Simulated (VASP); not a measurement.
Here is a VASP 6.6.1 calculation.

INCAR

```
ALGO = Normal
EDIFF = 1E-6
ENCUT = 600
GGA = PE
GGA_COMPAT = F
ISIF = 2
ISMEAR = 0
LASPH = T
LCHARG = F
LREAL = F
LWAVE = F
NBANDS = 33
NELM = 120
PREC = Accurate
SIGMA = 0.1
```

File KPOINTS:

```
k-points
0
Gamma
  8 8 8
```

The input POSCAR:

```
Pt2C
1.0
    0.0000000000      4.4358593890      4.4358593890
    4.4358593890      0.0000000000      4.4358593890
    4.4358593890      4.4358593890      0.0000000000
Pt C
4 2
Direct
    0.6250000000      0.6250000000      0.6250000000
    0.6250000000      0.6250000000      0.1250000000
    0.6250000000      0.1250000000      0.6250000000
    0.1250000000      0.6250000000      0.6250000000
    0.7500000000      0.7500000000      0.7500000000
    0.5000000000      0.5000000000      0.5000000000
```

Potentials or basis: VASP PAW PBE potentials, release 64 (Pt, C).

Launch:

```sh
$ cat potpaw_PBE.64/Pt/POTCAR potpaw_PBE.64/C/POTCAR > POTCAR
$ mpirun -np 1 vasp_std > vasp.out
```

Question: What does it give for the band gap on the k mesh?

Answer: Zero (bands 24 and 25 overlap by 1.19 eV).

Question: What does it give for the pressure?

Answer: 0.2 GPa.

Caveat: spin-orbit coupling is left out, which moves the levels of the heavy elements.

Cost: the PBE single point behind this (6 atoms in its input) needed 6.5 min of wall time on one MPI rank of Intel Xeon 8259CL. The host was shared, so the time is rough.
